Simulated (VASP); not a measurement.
A run of VASP 6.6.1 is set up as follows.

INCAR

```
PREC = Accurate
ENCUT = 520
EDIFF = 1E-6
ISMEAR = 0
SIGMA = 0.1
LREAL = F
LASPH = T
NELM = 100
ALGO = Normal
ISIF = 2
LWAVE = F
LCHARG = F
LDIPOL = T
IDIPOL = 3
DIPOL = 0.5 0.5 0.490
GGA = PS
NBANDS = 31
```

KPOINTS

```
Automatic mesh
0
Gamma
  10 10 1
```

Contents of POSCAR:

```
Al3Ni3N
1.0
    2.8621655562      0.0000000000      0.0000000000
    0.0000000000      2.8621655562      0.0000000000
    0.0000000000      0.0000000000     26.1554138905
Ni Al N
3 3 1
Direct
    0.5000000000      0.5000000000      0.3249805198
    0.5000000000      0.5000000000      0.4344097021
    0.5000000000      0.5000000000      0.5461082211
    0.0000000000      0.0000000000      0.3796951109
    0.0000000000      0.0000000000      0.4892465812
    0.0000000000      0.0000000000      0.5974673309
    0.0000000000      0.3333333333      0.6546822892
```

Potentials or basis: VASP PAW PBE potentials, release 64 (Ni, Al, N).

Command:

```bash
$ cat potpaw_PBE.64/Ni/POTCAR potpaw_PBE.64/Al/POTCAR potpaw_PBE.64/N/POTCAR > POTCAR
$ mpirun -np 1 vasp_std > vasp.out
```

Predict the largest force.

2.071 eV/Å.

Estimate the band gap on the k mesh.

zero (bands 22 and 23 overlap by 0.61 eV).

Forces in eV/Å, atoms in the order of the input:
```
Ni   0.000  0.002  0.736
Ni   0.000 -0.022  0.330
Ni   0.000  0.067 -1.033
Al   0.000  0.000 -1.000
Al   0.000 -0.028  0.038
Al   0.000 -1.865  0.901
N    0.000  1.846  0.028
```

Caveat: the PAW data sets were made with another functional, which shifts forces and pressure a little; the run has no spin polarisation. Spin polarisation is off, so any magnetic state and its effect on volume and gap are missing.

The PBEsol single point behind this (7 atoms in its input) took 7.1 min on one MPI rank of Intel Xeon 6975P-C (Granite Rapids). The host was shared with other jobs, which can slow a run.
